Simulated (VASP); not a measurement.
# InSe in VASP: single point with PBE

Aim: the single point of InSe with PBE.

Everything below comes from runs of VASP 6.6.1. Logs are shortened: lines on timing, memory, paths and dates and some standing lists are left out, and cuts for length are marked.

**1. The cell of the first run**

The cell holds a slab with vacuum, 4 atoms: a = 4.000 Å, b = 4.000 Å, c = 18.352 Å, α = 90.00°, β = 90.00°, γ = 120.00°.

**2. Single point, PBE**

INCAR reads:

```
PREC = Accurate ; ENCUT = 400
EDIFF = 1E-6 ; ISMEAR = 0
SIGMA = 0.05 ; LREAL = False
LASPH = True ; NELM = 120
ALGO = Normal ; ISIF = 2
LWAVE = False ; LCHARG = False
GGA = PE ; NBANDS = 27
GGA_COMPAT = False ; NELMDL = -8
```

KPOINTS reads:

```
regular mesh
0
Gamma
  24 24 1
```

POSCAR reads:

```
InSe
1.0
    3.9999993000      0.0000000000      0.0000000000
   -1.9999996500      3.4641010100      0.0000000000
    0.0000000000      0.0000000000     18.3517771400
In Se
2 2
Direct
    0.6666666700      0.3333333300      0.5762703000
    0.6666666700      0.3333333300      0.4237297000
    0.0000000000      0.0000000000      0.6458335300
    0.0000000000      0.0000000000      0.3541664700
```

Potentials or basis: VASP PAW PBE potentials, release 64 (In_d, Se).

Launch:

```sh
$ cat potpaw_PBE.64/In_d/POTCAR potpaw_PBE.64/Se/POTCAR > POTCAR
$ mpirun -np 1 vasp_std > vasp.out
```

OUTCAR:

```text
PREC = Accurate
   ENCUT = 400
   EDIFF = 1E-6
   ISMEAR = 0
   LREAL = False
   LASPH = True
   NELM = 120
   ISIF = 2
   GGA = PE
   NELMDL = -8

 ion  position               nearest neighbor table
   1  0.667  0.333  0.576-   3 2.64   3 2.64   3 2.64   2 2.80
   2  0.667  0.333  0.424-   4 2.64   4 2.64   4 2.64   1 2.80
   3  0.000  0.000  0.646-   1 2.64   1 2.64   1 2.64
   4  0.000  0.000  0.354-   2 2.64   2 2.64   2 2.64

  LATTYP: Found a hexagonal cell.
 ALAT       =     3.9999993000
 C/A-ratio  =     4.5879450879

  Lattice vectors:

 A1 = (   3.9999993000,   0.0000000000,   0.0000000000)
 A2 = (  -1.9999996500,   3.4641010100,   0.0000000000)
 A3 = (   0.0000000000,   0.0000000000,  18.3517771400)

Analysis of symmetry for initial positions (statically):
=====================================================================
 Subroutine PRICEL returns:
 Original cell was already a primitive cell.

 Routine SETGRP: Setting up the symmetry group for a
 hexagonal supercell.

 Subroutine GETGRP returns: Found 12 space group operations
 (whereof 12 operations were pure point group operations)
 out of a pool of 24 trial point group operations.

The static configuration has the point symmetry D_3h.

Analysis of symmetry for dynamics (positions and initial velocities):
=====================================================================
 Subroutine PRICEL returns:
 Original cell was already a primitive cell.

 Routine SETGRP: Setting up the symmetry group for a
 hexagonal supercell.

 Subroutine GETGRP returns: Found 12 space group operations
 (whereof 12 operations were pure point group operations)
 out of a pool of 24 trial point group operations.

The dynamic configuration has the point symmetry D_3h.

 Subroutine INISYM returns: Found 12 space group operations
 (whereof 12 operations are pure point group operations),
 and found     1 'primitive' translations

----------------------------------------------------------------------------------------

                                     Primitive cell

  volume of cell :     254.2896

  direct lattice vectors                    reciprocal lattice vectors
     3.999999300  0.000000000  0.000000000     0.250000044  0.144337593  0.000000000
    -1.999999650  3.464101010  0.000000000     0.000000000  0.288675185  0.000000000
     0.000000000  0.000000000 18.351777140     0.000000000  0.000000000  0.054490636

  length of vectors
     3.999999300  3.999999301 18.351777140     0.288675185  0.288675185  0.054490636

  position of ions in fractional coordinates (direct lattice)
     0.666666670  0.333333330  0.576270300
     0.666666670  0.333333330  0.423729700
     0.000000000  0.000000000  0.645833530
     0.000000000  0.000000000  0.354166470

  ion indices of the primitive-cell ions
   primitive index   ion index
                 1           1
                 2           2
                 3           3
                 4           4

----------------------------------------------------------------------------------------

 KPOINTS: regular mesh

Automatic generation of k-mesh.
 Grid dimensions read from file:
 generate k-points for:   24   24    1

 Generating k-lattice:

  Cartesian coordinates                     Fractional coordinates (reciprocal lattice)
     0.010416668  0.006014066  0.000000000     0.041666667 -0.000000000  0.000000000
     0.000000000  0.012028133  0.000000000     0.000000000  0.041666667  0.000000000
     0.000000000  0.000000000  0.054490636     0.000000000  0.000000000  1.000000000

  Length of vectors
     0.012028133  0.012028133  0.054490636

  Shift w.r.t. Gamma in fractional coordinates (k-lattice)
     0.000000000  0.000000000  0.000000000

 Subroutine IBZKPT returns following result:
 ===========================================

 Found     61 irreducible k-points:

 Following reciprocal coordinates:
            Coordinates               Weight
  0.000000  0.000000  0.000000      1.000000
  0.041667  0.000000  0.000000      6.000000
  0.083333  0.000000  0.000000      6.000000
  0.125000 -0.000000  0.000000      6.000000
  0.166667 -0.000000  0.000000      6.000000
  0.208333 -0.000000  0.000000      6.000000
[... 16 lines left out ...]
  0.416667  0.041667  0.000000     12.000000
  0.458333  0.041667  0.000000     12.000000
 [... further k-points ...]
   k-points           NKPTS =     61   k-points in BZ     NKDIM =     61   number of bands    NBANDS=     27
   number of dos      NEDOS =    301   number of ions     NIONS =      4
   total plane-waves  NPLWV =  94080
   dimension x,y,z NGX =    28 NGY =   28 NGZ =  120
   dimension x,y,z NGXF=    56 NGYF=   56 NGZF=  240
   ions per type =               2   2
   NGX,Y,Z   is equivalent  to a cutoff of  11.64, 11.64, 10.87 a.u.
   NGXF,Y,Z  is equivalent  to a cutoff of  23.27, 23.27, 21.74 a.u.
 SYSTEM =  unknown system
   PREC   = accura    normal or accurate (medium, high low for compatibility)
   ISTART =      0    job   : 0-new  1-cont  2-samecut
   ICHARG =      2    charge: 1-file 2-atom 10-const
   ISPIN  =      1    spin polarized calculation?
   LNONCOLLINEAR =      F non collinear calculations
   LSORBIT =      F    spin-orbit coupling
   LASPH  =      T    aspherical Exc in radial PAW
   ENCUT  =  400.0 eV  29.40 Ry    5.42 a.u.   6.52  6.52 29.93*2*pi/ulx,y,z
   NELM   =    120;   NELMIN=  2; NELMDL= -8     # of ELM steps
   EDIFF  = 0.1E-05   stopping-criterion for ELM
   LREAL  =      F    real-space projection
   EDIFFG = 0.1E-04   stopping-criterion for IOM
   NSW    =      0    number of steps for IOM
   IBRION =     -1    ionic relax: 0-MD 1-quasi-New 2-CG
   NFREE  =      0    steps in history (QN), initial steepest desc. (CG)
   ISIF   =      2    stress and relaxation
   ISYM   =      2    0-nonsym 1-usesym 2-fastsym
   POTIM  = 0.5000    time-step for ionic-motion
   TEBEG  =    0.0;   TEEND  =   0.0 temperature during run
   PSTRESS=    0.0 pullay stress
   NELECT =      38.0000    total number of electrons
   NUPDOWN=      -1.0000    fix difference up-down
   EMIN   =  10.00;   EMAX   =-10.00  energy-range for DOS
   EFERMI =   0.00;   METHOD = LEGACY
   ISMEAR =     0;   SIGMA  =   0.05  broadening in eV -4-tet -1-fermi 0-gaus
   EFERMI_NEDOS =   21; number of points for ismear=-14 and -15
   IALGO  =     38    algorithm
   IMIX   =      4    mixing-type and parameters
     AMIX     =   0.40;   BMIX     =  1.00
     AMIX_MAG =   1.60;   BMIX_MAG =  1.00
  volume/ion in A,a.u.               =      63.57       429.01
  Fermi-wavevector in a.u.,A,eV,Ry     =   0.868747  1.641693 10.268600  0.754721
  Thomas-Fermi vector in A             =   1.987470
   LORBIT       =      0    0 simple, 1 ext, 2 COOP (PROOUT), +10 PAW based schemes
   GGA     = PE    functional components
   LHFCALC =     F    Hartree Fock is set to
   AEXX    =    0.0000 exact exchange contribution
   IVDW    =     0    specifies the selected vdW correction
   LEPSILON=     F    determine dielectric tensor
   LRPA    =     F    only Hartree local field effects (RPA)
 non-spin polarized calculation
 Gauss-broadening in eV      SIGMA  =   0.05
  energy-cutoff  :      400.00
  volume of cell :      254.29
 maximum number of plane-waves:      4703
 NGX is ok and might be reduce to    28

 number of electron      37.9999990 magnetization

 Free energy of the ion-electron system (eV)
  ---------------------------------------------------
  ext. energy  EPLUGINS =         0.00000000
  ---------------------------------------------------
  free energy    TOTEN  =       -14.17564697 eV

  energy without entropy =      -14.17564697  energy(sigma->0) =      -14.17564697

 E-fermi :  -1.4224     XC(G=0):  -4.6230

 val. band max:       -1.6804353724   @ k =   0.1250   0.0833   0.0000
 cond. band min:      -0.0295034569   @ k =   0.0000   0.0000   0.0000
 fundamental gap:      1.6509319154
 Fermi energy:        -1.4223778800

 k-point     1 :       0.0000    0.0000    0.0000
  band No.  band energies     occupation
      1     -15.7114      2.00000
      2     -15.5326      2.00000
      3     -15.5326      2.00000
      4     -15.4542      2.00000
      5     -15.4542      2.00000
      6     -15.4376      2.00000
[... 19 lines left out ...]
     26       4.6839      0.00000
     27       4.6841      0.00000

 k-point     2 :       0.0417    0.0000    0.0000
  band No.  band energies     occupation
      1     -15.7114      2.00000
      2     -15.5395      2.00000
      3     -15.5322      2.00000
      4     -15.4628      2.00000
      5     -15.4528      2.00000
      6     -15.4381      2.00000
[... 19 lines left out ...]
     26       4.6083      0.00000
     27       4.7540      0.00000

 k-point     3 :       0.0833    0.0000    0.0000
  band No.  band energies     occupation
      1     -15.7119      2.00000
      2     -15.5586      2.00000
      3     -15.5310      2.00000
      4     -15.4865      2.00000
      5     -15.4490      2.00000
      6     -15.4394      2.00000
[... 19 lines left out ...]
     26       4.4469      0.00000
     27       4.8407      0.00000

 k-point     4 :       0.1250   -0.0000    0.0000
  band No.  band energies     occupation
      1     -15.7139      2.00000
      2     -15.5849      2.00000
      3     -15.5295      2.00000
      4     -15.5207      2.00000
      5     -15.4428      2.00000
      6     -15.4417      2.00000
[... 19 lines left out ...]
     26       4.3797      0.00000
     27       4.9782      0.00000
[... 516 lines left out ...]
      4     -15.5274      2.00000
      5     -15.4621      2.00000
      6     -15.3863      2.00000
[... 19 lines left out ...]
     26       5.4480      0.00000
     27       5.8233      0.00000

 k-point    23 :       0.4167    0.0417    0.0000
  band No.  band energies     occupation
      1     -15.8502      2.00000
      2     -15.7511      2.00000
      3     -15.6467      2.00000
      4     -15.5279      2.00000
      5     -15.4638      2.00000
      6     -15.3815      2.00000
[... 19 lines left out ...]
     26       5.7560      0.00000
     27       5.8699      0.00000

 k-point    24 :       0.4583    0.0417    0.0000
  band No.  band energies     occupation
      1     -15.8568      2.00000
      2     -15.7581      2.00000
      3     -15.6461      2.00000
      4     -15.5281      2.00000
      5     -15.4646      2.00000
      6     -15.3791      2.00000
[... 19 lines left out ...]
     26       5.7854      0.00000
     27       6.2013      0.00000

 [... further k-points ...]
[... 5 lines left out ...]
  --------------------------------------------------------------------------------------
  -------------------------------------------------------------------------------------
  Total        1.8905741      1.8905741      1.0757834      0.0000000      0.0000000     -0.0000000
  in kB       11.9117536     11.9117537      6.7780823      0.0000000      0.0000000     -0.0000000
  external PRESSURE =      10.2005299 kB  Pullay stress =       0.0000000 kB

 VOLUME and BASIS-vectors are now :
 -----------------------------------------------------------------------------
  energy-cutoff  :      400.00
  volume of cell :      254.29
      direct lattice vectors                 reciprocal lattice vectors
     3.999999300  0.000000000  0.000000000     0.250000044  0.144337593  0.000000000
    -1.999999650  3.464101010  0.000000000     0.000000000  0.288675185  0.000000000
     0.000000000  0.000000000 18.351777140     0.000000000  0.000000000  0.054490636

 POSITION                                       TOTAL-FORCE (eV/Angst)
 -----------------------------------------------------------------------------------
      2.00000      1.15470     10.57558        -0.000000      0.000000     -0.205637
      2.00000      1.15470      7.77619        -0.000000     -0.000000      0.205637
      0.00000      0.00000     11.85219         0.000000     -0.000000      0.317030
      0.00000      0.00000      6.49958         0.000000     -0.000000     -0.317030
 -----------------------------------------------------------------------------------
    total drift:                               -0.000017      0.000010     -0.000000

  FREE ENERGIE OF THE ION-ELECTRON SYSTEM (eV)
  ---------------------------------------------------
  free  energy   TOTEN  =       -14.1756469679 eV

  energy  without entropy=      -14.1756469679  energy(sigma->0) =      -14.17564697
```

It took 9.5 min on 1 thread of Oxide Virtual Turin-like, shared host; peak memory 0.42 GiB.

What came out:

```yaml
Free_energy: -14.1756 eV
Largest_force: 0.317 eV/Å
Band_gap_on_the_k_mesh: 1.65 eV (least direct gap 1.73 eV)
```

Forces on the atoms (eV/Å):
```
In   0.000  0.000 -0.206
In   0.000  0.000  0.206
Se   0.000  0.000  0.317
Se   0.000  0.000 -0.317
```

Levels at points of the mesh, in eV from the valence-band top:
```csv
k point,band 15,band 16,band 17,band 18,band 19,band 20,band 21,band 22,band 23,band 24
"(0.00, 0.00, 0.00)",-0.49,-0.49,-0.41,-0.41,-0.08,1.65,2.86,5.12,5.12,5.48
"(0.50, 0.00, 0.00)",-2.53,-1.59,-1.56,-1.38,-0.93,2.33,2.36,4.19,4.55,5.36
```

Caveat: there is no dipole correction, which matters where the two faces differ; spin-orbit coupling is left out, which moves the levels of the heavy elements.
